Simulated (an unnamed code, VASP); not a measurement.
# One calculation of Cu, two programs

```
CELL_PARAMETERS angstrom
0.00000 1.75921 1.75921
1.75921 0.00000 1.75921
1.75921 1.75921 0.00000
ATOMIC_POSITIONS crystal
Cu 0.00000 0.00000 0.00000
```

Alike in both runs: task relaxation of cell and atoms; functional LDA; k mesh 18 × 18 × 18; occupations fermi-dirac, width 0.15 eV; no spin polarisation.

```csv
,VASP,unnamed code
version,VASP 6.6.1,unnamed code
potentials or method,"VASP PAW LDA potentials, release 64 (Cu), cutoff 600 eV","scalar-relativistic, plane waves, PAW"
valence electrons in the cell,11,19
```

|  | VASP | unnamed code | unnamed code less VASP |
| --- | --- | --- | --- |
| gap on the k mesh at the Fermi level, each at its own relaxed structure (eV) | none | none | - |
| relaxed volume (Å³/atom) | 10.94 | 10.89 | -0.055 |
| relaxed cell length with the largest relative difference (Å) | 2.492 | 2.488 | -0.0041 |

LDA's correlation is that of Perdew and Zunger in VASP and of Perdew and Wang (1992) in the unnamed code. A gap of «none» marks a metal or a gap that the smearing closes. VASP's potentials hold 11 valence electrons a cell and the unnamed code's 19, so a difference there can come from the potentials and not from the codes.

Cost of the runs:

|  | VASP | unnamed code |
| --- | --- | --- |
| wall time | not given | 5.1 s |
| run on | 1 core | 3 threads |
| processor | Intel Xeon 6975P-C | Intel Xeon at 2.6 GHz (Ice Lake) |
| launch command | `mpirun -np 1 vasp_std > vasp.out` | `dft run input.yaml --threads 3 --pin off --max-ram 6144MiB --backend cpu --events-out ev --progress --plain --runs-dir out` |

Each time is that of a single run on a host shared with other jobs, which can slow it. The unnamed code's time covers its whole relaxation, of 3 steps. The unnamed code was a development build. These times show the scale of the cost.
